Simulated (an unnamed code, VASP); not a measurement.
# One calculation of HfNbTe4, two programs

Contents of INCAR:

```
  ALGO = Normal
  EDIFF = 1E-6
  EDIFFG = -0.04
  ENCUT = 600
  GGA = PE
  IBRION = 2
  ISIF = 3
  ISMEAR = 0
  LASPH = True
  LCHARG = False
  LREAL = False
  LWAVE = False
  NELM = 80
  NSW = 90
  PREC = Accurate
  SIGMA = 0.1
```

File KPOINTS:

```
k-points
0
Gamma
  4 4 2
```

The input POSCAR:

```
HfNbTe4
1.0
    4.6777909600      0.0000000000      0.0000000000
    0.0000000000      4.6777909600      0.0000000000
    0.0000000000      0.0000000000      7.6617481300
Hf Nb Te
1 1 4
Direct
    0.0000000000      0.0000000000      0.0000000000
    0.5000000000      0.5000000000      0.5000000000
    0.5000000000      0.5000000000      0.7959481500
    0.5000000000      0.5000000000      0.2040518500
    0.5000000000      0.0000000000      0.5000000000
    0.0000000000      0.5000000000      0.5000000000
```

Input for the unnamed code:

```yaml
crystal:
  lattice:
    - [4.67779096, 0.0, 0.0]
    - [0.0, 4.67779096, 0.0]
    - [0.0, 0.0, 7.66174813]
  atoms:
    - { symbol: Hf, position: [0.0, 0.0, 0.0] }
    - { symbol: Nb, position: [0.5, 0.5, 0.5] }
    - { symbol: Te, position: [0.5, 0.5, 0.79594815] }
    - { symbol: Te, position: [0.5, 0.5, 0.20405185] }
    - { symbol: Te, position: [0.5, 0.0, 0.5] }
    - { symbol: Te, position: [0.0, 0.5, 0.5] }
basis:
  ecutwfc: 420
kpoints:
  mp_grid: { grid: [4, 4, 2] }
hamiltonian:
  xc: pbe
scf:
  occupations: { method: gaussian, width: 0.1 }
  lower_state_search: "off"
output:
  forces: true
  stress: true
  eigenvalues: true
relax:
  adjacent_minimum: "off"
  f_tol: 0.04
  max_steps: 70
  cell: { stress_tol: 0.4 }
```

Change from the starting cell: species swapped into the RbFeF4 type (P4/mmm, No. 123).

Alike in both runs: task relaxation of cell and atoms; functional PBE; k mesh 4 × 4 × 2; occupations gaussian, width 0.1 eV; no spin polarisation.

```csv
,VASP,unnamed code
version,VASP 6.6.1,unnamed code
potentials or method,"VASP PAW PBE potentials, release 64 (Hf_pv, Nb_sv, Te), cutoff 600 eV","scalar-relativistic, plane waves, PAW"
valence electrons in the cell,47,103
```

```csv
,VASP,unnamed code,unnamed code less VASP
"gap on the k mesh at the Fermi level, each at its own relaxed structure (eV)",none,none,-
relaxed volume (Å³/atom),38.40,38.54,+0.139
relaxed length of the cell vector where the two differ most in proportion (Å),8.819,8.841,+0.0217
```

A gap of «none» marks a metal or a gap that the smearing closes. VASP's potentials hold 47 valence electrons a cell and the unnamed code's 103, so a difference there can come from the potentials and not from the codes.

The k mesh is coarse, so the values compare programs but aren't converged. Neither program's run includes spin-orbit coupling. Noted on VASP's run: the volume moved by over 15 %.

How long it took:

- unnamed code: 111 s of wall time on 1 thread of an Arm Neoverse V1, started by `dft run input.yaml --threads 1 --pin off --max-ram 2560MiB --backend cpu --events-out ev --progress --plain --runs-dir out`.

Each time is that of a single run on a host shared with other jobs, which can slow it. The unnamed code's time covers its whole relaxation, of 10 steps. The unnamed code was a development build. These times show the scale of the cost.
